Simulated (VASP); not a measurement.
Cl, 16 atoms in the cell. The cell holds a disordered packing, 16 atoms: a = 7.830 Å, b = 7.830 Å, c = 7.830 Å, α = 90.00°, β = 90.00°, γ = 90.00°. 

```yaml
Program: VASP 6.6.1
Task: single point
Functional: PBE
Dispersion: D3(BJ)
Potentials_or_basis: VASP PAW PBE potentials, release 64 (Cl)
Cutoff: 400 eV
k_mesh: 1 × 1 × 1
Occupations: fermi-dirac, width 0.05 eV
Spin: no spin polarisation
Dipole_correction: no
Further_INCAR_settings: ALGO = Normal; EDIFF = 1e-06; NBANDS = 70
```

Potentials or basis: VASP PAW PBE potentials, release 64 (Cl).

Command:

```console
$ cat potpaw_PBE.64/Cl/POTCAR > POTCAR
$ mpirun -np 1 vasp_gam > vasp.out
```

Hardware: 1 thread of Intel Xeon 8481C, on a shared host.

Question: How long does it take, and how much memory?

Answer: Wall time 29 s on 1 thread of Intel Xeon 8481C, with other jobs on the host, peak memory 0.35 GiB. Counts: scf iterations 15, k points 1.
